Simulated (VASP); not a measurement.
# CsH in VASP: further runs, part 2 of 2

VASP 6.6.1. The steps go on from the part before.

## Step 3: Single point, r2SCAN (40.38 Å³/atom)

This run uses another cell than the first one, of 40.38 Å³/atom.

The input, POSCAR:

```
CsH
1.0
    5.3922892131      0.0000000000      0.0000000000
   -2.6961446065      4.6698594431      0.0000000000
    0.0000000000      0.0000000000      6.4144959445
Cs H
2 2
Direct
    0.3333333333      0.6666666667     -0.0624994583
    0.6666666667      0.3333333333      0.4375005417
    0.3333333333      0.6666666667      0.4374994583
    0.6666666667      0.3333333333      0.9374994583
```

The input, INCAR.step1:

```
PREC = Accurate ; ENCUT = 550
ISMEAR = 0 ; SIGMA = 0.01
LREAL = False ; LASPH = True
NELM = 120 ; NBANDS = 18
GGA = PE ; ALGO = Normal
EDIFF = 1E-5 ; LWAVE = True
LCHARG = False ; GGA_COMPAT = False
```

The input, INCAR.step2:

```
PREC = Accurate ; ENCUT = 550
EDIFF = 1E-6 ; ISMEAR = 0
SIGMA = 0.01 ; LREAL = False
LASPH = True ; NELM = 120
ALGO = Normal ; ISIF = 2
LWAVE = False ; LCHARG = False
METAGGA = R2SCAN ; LMIXTAU = True
NBANDS = 18 ; ISTART = 1
GGA_COMPAT = False
```

The input, KPOINTS:

```
regular mesh
0
Gamma
  6 6 4
```

Potentials or basis: VASP PAW PBE potentials, release 64 (Cs_sv, H).

Command:

```console
> cat potpaw_PBE.64/Cs_sv/POTCAR potpaw_PBE.64/H/POTCAR > POTCAR
> cp INCAR.step1 INCAR
> mpirun -np 1 vasp_std > vasp.out
> cp INCAR.step2 INCAR
> mpirun -np 1 vasp_std > vasp.out
```

OUTCAR:

```text
PREC = Accurate
   ENCUT = 550
   EDIFF = 1E-6
   ISMEAR = 0
   LREAL = False
   LASPH = True
   NELM = 120
   ISIF = 2
   METAGGA = R2SCAN
   ISTART = 1

 ion  position               nearest neighbor table
   1  0.333  0.667  0.938-
   2  0.667  0.333  0.438-
   3  0.333  0.667  0.437-
   4  0.667  0.333  0.937-

  LATTYP: Found a hexagonal cell.
 ALAT       =     5.3922892131
 C/A-ratio  =     1.1895682318

  Lattice vectors:

 A1 = (   5.3922892131,   0.0000000000,   0.0000000000)
 A2 = (  -2.6961446065,   4.6698594431,   0.0000000000)
 A3 = (   0.0000000000,   0.0000000000,   6.4144959445)

Analysis of symmetry for initial positions (statically):
=====================================================================
 Subroutine PRICEL returns:
 Original cell was already a primitive cell.

 Routine SETGRP: Setting up the symmetry group for a
 hexagonal supercell.

 Subroutine GETGRP returns: Found 24 space group operations
 (whereof  6 operations were pure point group operations)
 out of a pool of 24 trial point group operations.

The static configuration has the point symmetry C_3v.
 The point group associated with its full space group is D_6h.

Analysis of symmetry for dynamics (positions and initial velocities):
=====================================================================
 Subroutine PRICEL returns:
 Original cell was already a primitive cell.

 Routine SETGRP: Setting up the symmetry group for a
 hexagonal supercell.

 Subroutine GETGRP returns: Found 24 space group operations
 (whereof  6 operations were pure point group operations)
 out of a pool of 24 trial point group operations.

The dynamic configuration has the point symmetry C_3v.
 The point group associated with its full space group is D_6h.

 Subroutine INISYM returns: Found 24 space group operations
 (whereof  6 operations are pure point group operations),
 and found     1 'primitive' translations

----------------------------------------------------------------------------------------

                                     Primitive cell

  volume of cell :     161.5249

  direct lattice vectors                    reciprocal lattice vectors
     5.392289213  0.000000000  0.000000000     0.185449994  0.107069604  0.000000000
    -2.696144606  4.669859443  0.000000000     0.000000000  0.214139207  0.000000000
     0.000000000  0.000000000  6.414495944     0.000000000  0.000000000  0.155896895

  length of vectors
     5.392289213  5.392289213  6.414495944     0.214139207  0.214139207  0.155896895

  position of ions in fractional coordinates (direct lattice)
     0.333333333  0.666666667  0.937500542
     0.666666667  0.333333333  0.437500542
     0.333333333  0.666666667  0.437499458
     0.666666667  0.333333333  0.937499458

  ion indices of the primitive-cell ions
   primitive index   ion index
                 1           1
                 2           2
                 3           3
                 4           4

----------------------------------------------------------------------------------------

 KPOINTS: regular mesh

Automatic generation of k-mesh.
 Grid dimensions read from file:
 generate k-points for:    6    6    4

 Generating k-lattice:

  Cartesian coordinates                     Fractional coordinates (reciprocal lattice)
     0.030908332  0.017844934  0.000000000     0.166666667  0.000000000  0.000000000
     0.000000000  0.035689868  0.000000000     0.000000000  0.166666667  0.000000000
     0.000000000  0.000000000  0.038974224     0.000000000  0.000000000  0.250000000

  Length of vectors
     0.035689868  0.035689868  0.038974224

  Shift w.r.t. Gamma in fractional coordinates (k-lattice)
     0.000000000  0.000000000  0.000000000

 Subroutine IBZKPT returns following result:
 ===========================================

 Found     21 irreducible k-points:

 Following reciprocal coordinates:
            Coordinates               Weight
  0.000000  0.000000  0.000000      1.000000
  0.166667  0.000000  0.000000      6.000000
  0.333333  0.000000  0.000000      6.000000
  0.500000 -0.000000  0.000000      3.000000
  0.166667  0.166667  0.000000      6.000000
  0.333333  0.166667  0.000000     12.000000
[... 13 lines left out ...]
  0.333333  0.166667  0.500000     12.000000
  0.333333  0.333333  0.500000      2.000000
   k-points           NKPTS =     21   k-points in BZ     NKDIM =     21   number of bands    NBANDS=     18
   number of dos      NEDOS =    301   number of ions     NIONS =      4
   total plane-waves  NPLWV =  88200
   dimension x,y,z NGX =    42 NGY =   42 NGZ =   50
   dimension x,y,z NGXF=    84 NGYF=   84 NGZF=  100
   ions per type =               2   2
   NGX,Y,Z   is equivalent  to a cutoff of  12.95, 12.95, 12.96 a.u.
   NGXF,Y,Z  is equivalent  to a cutoff of  25.90, 25.90, 25.92 a.u.
 SYSTEM =  unknown system
   PREC   = accura    normal or accurate (medium, high low for compatibility)
   ISTART =      1    job   : 0-new  1-cont  2-samecut
   ICHARG =      0    charge: 1-file 2-atom 10-const
   ISPIN  =      1    spin polarized calculation?
   LNONCOLLINEAR =      F non collinear calculations
   LSORBIT =      F    spin-orbit coupling
   LASPH  =      T    aspherical Exc in radial PAW
   ENCUT  =  550.0 eV  40.42 Ry    6.36 a.u.  10.31 10.31 12.27*2*pi/ulx,y,z
   NELM   =    120;   NELMIN=  2; NELMDL=  0     # of ELM steps
   EDIFF  = 0.1E-05   stopping-criterion for ELM
   LREAL  =      F    real-space projection
   EDIFFG = 0.1E-04   stopping-criterion for IOM
   NSW    =      0    number of steps for IOM
   IBRION =     -1    ionic relax: 0-MD 1-quasi-New 2-CG
   NFREE  =      0    steps in history (QN), initial steepest desc. (CG)
   ISIF   =      2    stress and relaxation
   ISYM   =      2    0-nonsym 1-usesym 2-fastsym
   POTIM  = 0.5000    time-step for ionic-motion
   TEBEG  =    0.0;   TEEND  =   0.0 temperature during run
   PSTRESS=    0.0 pullay stress
   NELECT =      20.0000    total number of electrons
   NUPDOWN=      -1.0000    fix difference up-down
   EMIN   =  10.00;   EMAX   =-10.00  energy-range for DOS
   EFERMI =   0.00;   METHOD = LEGACY
   ISMEAR =     0;   SIGMA  =   0.01  broadening in eV -4-tet -1-fermi 0-gaus
   EFERMI_NEDOS =   21; number of points for ismear=-14 and -15
   IALGO  =     38    algorithm
   IMIX   =      4    mixing-type and parameters
     AMIX     =   0.40;   BMIX     =  1.00
     AMIX_MAG =   1.60;   BMIX_MAG =  1.00
  volume/ion in A,a.u.               =      40.38       272.51
  Fermi-wavevector in a.u.,A,eV,Ry     =   0.815965  1.541951  9.058749  0.665799
  Thomas-Fermi vector in A             =   1.926148
   LORBIT       =      0    0 simple, 1 ext, 2 COOP (PROOUT), +10 PAW based schemes
   METAGGA = R2SCAN    functional components
   LHFCALC =     F    Hartree Fock is set to
   AEXX    =    0.0000 exact exchange contribution
   IVDW    =     0    specifies the selected vdW correction
   LEPSILON=     F    determine dielectric tensor
   LRPA    =     F    only Hartree local field effects (RPA)
 non-spin polarized calculation
 Gauss-broadening in eV      SIGMA  =   0.01
  energy-cutoff  :      550.00
  volume of cell :      161.52
 maximum number of plane-waves:      4812
 NGX is ok and might be reduce to    42
   NGX = 21   NGY = 21   NGZ = 25

 number of electron      19.9999998 magnetization

 Free energy of the ion-electron system (eV)
  ---------------------------------------------------
  ext. energy  EPLUGINS =         0.00000000
  ---------------------------------------------------
  free energy    TOTEN  =       -57.80898722 eV

  energy without entropy =      -57.80898722  energy(sigma->0) =      -57.80898722

 E-fermi :  -0.8324     XC(G=0):  -6.5375

 val. band max:       -0.9634465803   @ k =   0.3333   0.3333   0.5000
 cond. band min:       2.2476345723   @ k =   0.3333   0.0000   0.0000
 fundamental gap:      3.2110811526
 Fermi energy:        -0.8324208213

 k-point     1 :       0.0000    0.0000    0.0000
  band No.  band energies     occupation
      1     -22.8531      2.00000
      2     -22.7657      2.00000
      3      -9.5586      2.00000
      4      -9.3237      2.00000
      5      -9.3237      2.00000
      6      -9.1299      2.00000
[... 418 lines left out ...]
      5      -9.3164      2.00000
      6      -9.3164      2.00000
[... 10 lines left out ...]
     17       5.5598      0.00000
     18       5.5598      0.00000

------------------------ aborting loop because EDIFF is reached ----------------------------------------

  FORCE on cell =-STRESS in cart. coord.  units (eV):
  Direction    XX          YY          ZZ          XY          YZ          ZX
  --------------------------------------------------------------------------------------
  -------------------------------------------------------------------------------------
  Total       -0.1804877     -0.1804877     -0.2083051     -0.0000000      0.0000000      0.0000000
  in kB       -1.7902703     -1.7902703     -2.0661935     -0.0000000      0.0000000      0.0000000
  external PRESSURE =      -1.8822447 kB  Pullay stress =       0.0000000 kB

 VOLUME and BASIS-vectors are now :
 -----------------------------------------------------------------------------
  energy-cutoff  :      550.00
  volume of cell :      161.52
      direct lattice vectors                 reciprocal lattice vectors
     5.392289213  0.000000000  0.000000000     0.185449994  0.107069604  0.000000000
    -2.696144606  4.669859443  0.000000000     0.000000000  0.214139207  0.000000000
     0.000000000  0.000000000  6.414495944     0.000000000  0.000000000  0.155896895

 POSITION                                       TOTAL-FORCE (eV/Angst)
 -----------------------------------------------------------------------------------
     -0.00000      3.11324      6.01359        -0.000000      0.000000     -0.000000
      2.69614      1.55662      2.80635         0.000000      0.000000     -0.000000
     -0.00000      3.11324      2.80634         0.000000     -0.000000     -0.000000
      2.69614      1.55662      6.01359        -0.000000      0.000000      0.000000
 -----------------------------------------------------------------------------------
    total drift:                               -0.000000      0.000000      0.000620

  FREE ENERGIE OF THE ION-ELECTRON SYSTEM (eV)
  ---------------------------------------------------
  free  energy   TOTEN  =       -57.8089872205 eV

  energy  without entropy=      -57.8089872205  energy(sigma->0) =      -57.80898722
```

It took 4.3 min on 1 thread of Intel Xeon (Emerald Rapids), shared host; peak memory 0.34 GiB.

Results:

```
Free energy            : -57.8090 eV
Pressure               : -0.2 GPa
Band gap on the k mesh : 3.21 eV (least direct gap 3.37 eV)
```

Caveat: the structure was generated, so it needn't be the stable form of CsH; the PAW data sets were made with another functional, which shifts forces and pressure a little; spin-orbit coupling is left out, which moves the levels of the heavy elements.
